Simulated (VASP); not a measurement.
Runs of VASP 6.6.1 on GeAu2. The structure is that of space group Fd-3m (No. 227), or close to it. The cells are those of the table. 

```tsv
task	cell	k mesh	cutoff (eV)	smearing	gap on the mesh (eV)	pressure (GPa)	relaxed volume (Å³/atom)
relaxation of cell and atoms	relaxed from a = 5.547 Å, angles 60.0°, 6 atoms	8 × 8 × 8	600	gaussian 0.01 eV	0.10	-0.1	20.14
single point	a = 5.547 Å, angles 60.0°, 6 atoms	4 × 4 × 4	520	gaussian 0.1 eV	0.29	-0.2	-
relaxation of cell and atoms	relaxed from a = 5.380 Å, angles 60.0°, 6 atoms	4 × 4 × 4	600	gaussian 0.1 eV	0.29	-0.2	20.11
single point	a = 5.380 Å, angles 60.0°, 6 atoms	4 × 4 × 4	520	gaussian 0.1 eV	(a)	11.6	-
single point	a = 5.550 Å, angles 60.0°, 6 atoms	8 × 8 × 8	520	gaussian 0.01 eV	0.10	-0.2	-
```

Alike in all rows: level PBE; potentials or basis VASP PAW PBE potentials, release 64 (Ge_d, Au); no spin polarisation.

**Question.** Estimate the missing entries.

**Answer.** (a) 0.32.

Caveats: spin-orbit coupling is left out, which moves the levels of the heavy elements; the cell stands under pressure (at least some runs).

A k mesh can miss the band edges, and the runs leave out spin-orbit coupling on Au, Ge.

Wall time of the runs with 6 atoms in the input: PBE single point (3 runs), 24 to 89 s each; PBE cell relaxation (2 runs), 1.7 to 3 min each. They ran on one MPI rank of AMD EPYC 9R45 (Zen 5). Launch command: `mpirun -np 1 vasp_std > vasp.out`. This isn't a like-for-like benchmark. The hosts were shared, so the times are rough.
